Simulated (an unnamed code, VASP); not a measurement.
# Two plane-wave programs on Na

The input POSCAR:

```
Na
1.0
    3.6728259727      0.0000000000      0.0000000000
   -1.8364129863      3.1807605960      0.0000000000
    0.0000000000      0.0000000000      5.8463000000
Na
2
Direct
    0.3333333333      0.6666666667      0.2500000000
    0.6666666667      0.3333333333      0.7500000000
```

INCAR.step1

```
ALGO     = Normal         # electronic algorithm
EDIFF    = 1E-4           # SCF threshold, eV
ENCUT    = 520            # plane-wave cutoff, eV
GGA      = PE             # functional
ISMEAR   = 0              # smearing method
LASPH    = True           # aspherical terms in the spheres
LCHARG   = False          # write CHGCAR
LREAL    = False          # projectors in reciprocal space
LWAVE    = True           # write WAVECAR
NBANDS   = 14             # bands
NELM     = 60             # most SCF steps
PREC     = Accurate       # precision mode
SIGMA    = 0.15           # smearing width, eV
```

The input INCAR.step2:

```
ALGO     = Normal         # electronic algorithm
EDIFF    = 1E-7           # SCF threshold, eV
ENCUT    = 520            # plane-wave cutoff, eV
ISIF     = 2              # what is computed and relaxed
ISMEAR   = 0              # smearing method
ISTART   = 1            
LASPH    = True           # aspherical terms in the spheres
LCHARG   = False          # write CHGCAR
LMIXTAU  = True         
LREAL    = False          # projectors in reciprocal space
LWAVE    = False          # write WAVECAR
METAGGA  = R2SCAN         # meta-GGA
NBANDS   = 14             # bands
NELM     = 60             # most SCF steps
PREC     = Accurate       # precision mode
SIGMA    = 0.15           # smearing width, eV
```

Contents of KPOINTS:

```
k-points
0
Gamma
  12 12 8
```

Input for the unnamed code:

```yaml
crystal:
  lattice:
    - [3.6728259727, 0.0, 0.0]
    - [-1.8364129863, 3.180760596, 0.0]
    - [0.0, 0.0, 5.8463]
  atoms:
    - { symbol: Na, position: [0.3333333333, 0.6666666667, 0.25] }
    - { symbol: Na, position: [0.6666666667, 0.3333333333, 0.75] }
basis:
  ecutwfc: 500
kpoints:
  mp_grid: { grid: [12, 12, 8] }
hamiltonian:
  xc: r2scan
scf:
  occupations: { method: gaussian, width: 0.15 }
output:
  forces: true
  stress: true
  eigenvalues: true
```

Change from the starting cell: strain -0.025 along x and y, -0.050 along z, atoms carried along.

Alike in both runs: task single point; functional r2SCAN; k mesh 12 × 12 × 8; occupations gaussian, width 0.15 eV; no spin polarisation.

|  | VASP | unnamed code |
| --- | --- | --- |
| version | VASP 6.6.1 | unnamed code |
| potentials or method | VASP PAW PBE potentials, release 64 (Na_pv) | scalar-relativistic, plane waves, PAW |
| plane-wave cutoff (eV) | 520 | 500 |
| valence electrons in the cell | 14 | 18 |

The unnamed code gave:

* gap on the k mesh at the Fermi level (eV): none
* pressure (GPa): 0.9
* traceless stress, the component that is largest in VASP (GPa): 0.18

Question: What did VASP give for the same quantities?

Answer: gap on the k mesh at the Fermi level (eV): none; pressure (GPa): 1.0; traceless stress, the component that is largest in VASP (GPa): 0.22.

VASP's potentials were made for PBE, not for r2SCAN. A gap of «none» marks a metal or a gap that the smearing closes. With one functional, cell and mesh, what is left measures potentials, basis and numerics. VASP's potentials hold 14 valence electrons a cell and the unnamed code's 18, so a difference there can come from the potentials and not from the codes.

How long it took:

- unnamed code: 9.8 s of wall time on 1 thread of an Arm Neoverse V1, started by `dft run input.yaml --threads 1 --pin off --max-ram 2560MiB --backend cpu --events-out ev --progress --plain --runs-dir out`.

Each time is that of a single run on a shared host, so it is rough. A run may also have computed things that aren't shown. The unnamed code was a development build.
